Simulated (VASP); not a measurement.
Runs of VASP 6.6.1 on Si5S. The structure is that of space group P6/mmm (No. 191), or close to it. The cells are those of the table. The cell was generated, and may not be a known phase.

```csv
task,cell,k mesh,cutoff (eV),gap on the mesh (eV),pressure (GPa),relaxed volume (Å³/atom)
single point,"a = 4.654, b = 4.654, c = 4.905 Å, angles 90.0, 90.0, 120.0°, 6 atoms",12 × 12 × 8,520,none,(a),-
relaxation of cell and atoms,"relaxed from a = 4.600, b = 4.600, c = 4.969 Å, angles 90.0, 90.0, 120.0°, 6 atoms",12 × 12 × 8,600,none,0.1,15.31
single point,"a = 5.150, b = 5.150, c = 4.721 Å, angles 90.0, 90.0, 120.0°, 6 atoms",6 × 6 × 4,520,none,-6.8,-
single point,"a = 4.600, b = 4.600, c = 4.969 Å, angles 90.0, 90.0, 120.0°, 6 atoms",6 × 6 × 4,520,none,0.1,-
relaxation of cell and atoms,"relaxed from a = 5.150, b = 5.150, c = 4.721 Å, angles 90.0, 90.0, 120.0°, 6 atoms",6 × 6 × 4,600,none,0.0,15.20
```

Alike in all rows: level PBE; potentials or basis VASP PAW PBE potentials, release 64 (Si, S); no spin polarisation; smearing gaussian 0.1 eV.

Task: Fill in the values left out.

Result: (a) -0.1.

Caveats: the stress differs along the axes, from -14 to 8 GPa (at least some runs); the volume moved by over 15 % at a fixed basis, so the end points are rough (at least some runs).

A gap of «none» marks levels without a gap at the run's occupations.

Wall time of the runs with 6 atoms in the input: PBE single point (3 runs), 14 to 58 s each; PBE cell relaxation (2 runs), 1.7 to 2.5 min each. They ran on one MPI rank of Intel Xeon 6975P-C (Granite Rapids). Launch command: `mpirun -np 1 vasp_std > vasp.out`. Each time covers all that its run computed. The hosts were shared with other jobs, which can slow a run.
